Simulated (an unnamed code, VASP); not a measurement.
**Al3GaN4 in VASP and in the unnamed code**

```
Al Ga N
1.0
    -5.04341    0.00000   -0.00011
     0.00000   -3.13007    0.00000
    -4.04120    0.00000   10.83589
Al Ga N
6 2 8
Direct
  0.93308 0.50000 0.70836
  0.33308 0.50000 0.20836
  0.96540 0.50000 0.04210
  0.56540 0.50000 0.54210
  0.36647 0.00000 0.79055
  0.76647 0.00000 0.29055
  0.73434 0.00000 0.95780
  0.13434 0.00000 0.45780
  0.12254 0.00000 0.95786
  0.52254 0.00000 0.45786
  0.31092 0.50000 0.70828
  0.71092 0.50000 0.20828
  0.33904 0.50000 0.04480
  0.93904 0.50000 0.54480
  0.74653 0.00000 0.78785
  0.14653 0.00000 0.28785
```

Alike in both runs: task single point; functional PBEsol; k mesh 5 × 7 × 2; occupations gaussian, width 0.05 eV; no spin polarisation.

|  | VASP | unnamed code |
| --- | --- | --- |
| version | VASP 6.6.1 | unnamed code |
| potentials or method | VASP PAW PBE potentials, release 64 (Al, Ga_d, N) | scalar-relativistic, plane waves, PAW |
| plane-wave cutoff (eV) | 520 | 420 |
| valence electrons in the cell | 84 | 84 |

|  | VASP | unnamed code | unnamed code less VASP |
| --- | --- | --- | --- |
| gap on the k mesh at the Fermi level (eV) | 0.13 | 0.13 | +0.005 |
| least direct gap on the mesh (eV) | 0.13 | 0.13 | -0.002 |
| pressure (GPa) | 3.5 | 3.5 | +0.02 |
| traceless stress, the component that is largest in VASP (GPa) | -8.29 | -8.29 | -0.006 |
| rms of the force components (eV/Å) | 1.437 | 1.438 | +0.0003 |

VASP's potentials were made for PBE, not for PBEsol. Atom by atom the forces differ by 0.006 eV/Å (rms over components). With one functional, cell and mesh, what is left measures potentials, basis and numerics.

Time and hardware:

- unnamed code: 6.2 s of wall time on 2 threads of an Intel Xeon 6975P-C (Granite Rapids), started by `dft run input.yaml --threads 2 --pin off --max-ram 5120MiB --backend cpu --events-out ev --progress --plain --runs-dir out`.

Each run was timed once on a shared host, so it is rough. A time includes anything else that the run computed. The unnamed code was a development build.
